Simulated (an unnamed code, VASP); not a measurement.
## Two plane-wave programs on Be7S

```
CELL_PARAMETERS angstrom
4.43416 0.00000 0.00000
0.00000 4.43416 0.00000
0.00000 0.00000 4.43416
ATOMIC_POSITIONS crystal
Be 0.33374 0.00000 0.00000
Be 0.66626 0.00000 0.00000
Be 0.00000 0.33374 0.00000
Be 0.00000 0.66626 0.00000
Be 0.00000 0.00000 0.33374
Be 0.00000 0.00000 0.66626
Be 0.50000 0.50000 0.50000
S 0.00000 0.00000 0.00000
```

Alike in both runs: task relaxation of cell and atoms; functional PBE; k mesh 4 × 4 × 4; occupations gaussian, width 0.2 eV; no spin polarisation.

|  | VASP | unnamed code |
| --- | --- | --- |
| version | VASP 6.6.1 | unnamed code |
| potentials or method | VASP PAW PBE potentials, release 64 (Be, S) | scalar-relativistic, plane waves, PAW |
| plane-wave cutoff (eV) | 600 | 420 |
| valence electrons in the cell | 20 | 20 |

The unnamed code gave:

```
gap on the k mesh at the Fermi level, each at its own relaxed structure (eV)  : none
relaxed volume (Å³/atom)                                                      : 24.40
relaxed length of the cell vector where the two differ most in proportion (Å) : 5.801
```

Q: Estimate VASP's values.

A: gap on the k mesh at the Fermi level, each at its own relaxed structure (eV): none; relaxed volume (Å³/atom): 25.03; relaxed length of the cell vector where the two differ most in proportion (Å): 5.850.

A gap of «none» marks a metal or a gap that the smearing closes.

Noted on VASP's run: the volume moved by over 15 %.

Run times:

|  | VASP | unnamed code |
| --- | --- | --- |
| wall time | not given | 10 s |
| run on | 1 core | 1 thread |
| processor | Intel Xeon 8259CL | AMD EPYC 7R43 (Zen 3) |
| launch command | `mpirun -np 1 vasp_std > vasp.out` | `dft run input.yaml --threads 1 --pin off --max-ram 2560MiB --backend cpu --events-out ev --progress --plain --runs-dir out` |

Each time is that of a single run on a shared host, so it is rough. The unnamed code's time covers its whole relaxation, of 9 steps. The unnamed code was a development build. These times show the scale of the cost.
